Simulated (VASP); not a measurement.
Crystal: Be2SeO2.

```
Be Se O
1.0
     3.20163    0.00000    0.00000
    -1.60081    2.77269    0.00000
     0.00000    0.00000    6.66191
Be Se O
2 1 2
Direct
  0.66667 0.33333 0.84957
  0.66667 0.33333 0.15043
  0.00000 0.00000 0.50000
  0.66667 0.33333 0.63055
  0.66667 0.33333 0.36945
```

The cell was generated, and may not be a known phase.

```yaml
Program: VASP 6.6.1
Task: relaxation of cell and atoms
Functional: PBE
Potentials_or_basis: VASP PAW PBE potentials, release 64 (Be, Se, O)
Cutoff: 600 eV
k_mesh: 6 × 6 × 3
Occupations: gaussian, width 0.2 eV
Spin: no spin polarisation
```

At the start: pressure 44.1 GPa; volume 11.83 Å³/atom.

Task: Where does the relaxation end?

Result: Over 15 steps the energy falls by 1041.3 meV/atom and the volume is 12.66 Å³/atom (+7.1 %); space group P-6m2 (No. 187, to 0.1 Å) before and after.

Step by step:
| step | energy change (eV) | largest force (eV/Å) | pressure (GPa) | volume (Å³) |
| --- | --- | --- | --- | --- |
| 1 | 0.0000 | 12.1136 | 44.12 | 59.14 |
| 2 | -2.3188 | 9.2363 | 2.62 | 90.76 |
| 3 | -4.2417 | 5.0463 | 7.17 | 72.75 |
| 4 | -2.2651 | 4.0984 | -17.33 | 85.53 |
| 5 | -4.7486 | 1.2055 | -5.89 | 76.17 |
| 6 | -4.7843 | 0.7810 | -4.37 | 75.56 |
| 7 | -4.7915 | 0.4540 | -3.25 | 75.15 |
| 8 | -4.8907 | 0.4981 | -3.15 | 73.01 |
| 9 | -5.1388 | 0.5481 | -1.71 | 66.69 |
| 10 | -4.9009 | 0.7935 | 7.85 | 54.53 |
| 11 | -5.1954 | 0.4206 | -0.22 | 63.35 |
| 12 | -5.1971 | 0.4064 | 0.21 | 62.59 |
| 13 | -5.1819 | 0.9225 | 2.48 | 62.42 |
| 14 | -5.2020 | 0.2098 | 0.92 | 62.54 |
| 15 | -5.2065 | 0.0086 | -0.44 | 63.31 |

Final structure:
```xyz
5
Lattice="3.0032 0.0000 0.0000 -1.5016 2.6008 0.0000 0.0000 0.0000 8.1059" Properties=species:S:1:pos:R:3 pbc="T T T"
Be    1.5016    0.8669    7.0852
Be    1.5016    0.8669    1.0207
Se    3.0032    0.0000    4.0529
O     1.5016    0.8669    5.6339
O     1.5016    0.8669    2.4720
```

Caveat: the k points lie up to 0.40 Å⁻¹ apart in the final cell, too coarse for converged energies and pressures of a metal; a cell axis changed by over 15 % at a fixed basis, so the end point is rough.

Time and hardware: the PBE cell relaxation behind this (5 atoms in its input) needed 3.9 min (wall time) on one MPI rank of Intel Xeon (Emerald Rapids). Command: `mpirun -np 1 vasp_std > vasp.out`. The host was shared, so the time is rough.
